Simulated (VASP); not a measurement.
Crystal: Rh.

```xyz
1
Lattice="0.0000 1.9150 1.9150 1.9150 0.0000 1.9150 1.9150 1.9150 0.0000" Properties=species:S:1:pos:R:3 pbc="T T T"
Rh    0.0000    0.0000    0.0000
```

| Quantity | Value |
| --- | --- |
| Program | VASP 6.6.1 |
| Task | relaxation of cell and atoms |
| Functional | PBEsol |
| Potentials or basis | VASP PAW PBE potentials, release 64 (Rh_pv) |
| Cutoff | 500 eV |
| k mesh | 18 × 18 × 18 |
| Occupations | gaussian, width 0.1 eV |
| Spin | no spin polarisation |

At the start: pressure -10.6 GPa; volume 14.05 Å³/atom.

Q: How do energy, volume and symmetry change on relaxing?

A: Over 7 steps the energy falls by 18.7 meV/atom and the volume is 13.50 Å³/atom (-3.9 %); space group Fm-3m (No. 225, to 0.1 Å) before and after.

Step by step:
```
step  energy change (eV)  largest force (eV/Å)  pressure (GPa)  volume (Å³)
   1              0.0000                0.0000          -10.56        14.05
   2              0.1116                0.0000           36.79        12.25
   3             -0.0187                0.0000           -0.41        13.52
   4             -0.0187                0.0000           -0.06        13.50
   5             -0.0187                0.0000            0.17        13.49
   6             -0.0187                0.0000           -0.35        13.52
   7             -0.0187                0.0000            0.01        13.50
```

Final structure:
```xyz
1
Lattice="0.0000 1.8899 1.8899 1.8899 0.0000 1.8899 1.8899 1.8899 0.0000" Properties=species:S:1:pos:R:3 pbc="T T T"
Rh    0.0000    0.0000    0.0000
```

Caveat: the PAW data sets were made with another functional, which shifts forces and pressure a little.

Time and hardware: the PBEsol cell relaxation behind this needed 90 s on one MPI rank of Intel Xeon 8481C. The command was `mpirun -np 1 vasp_std > vasp.out`. The host was shared with other jobs.
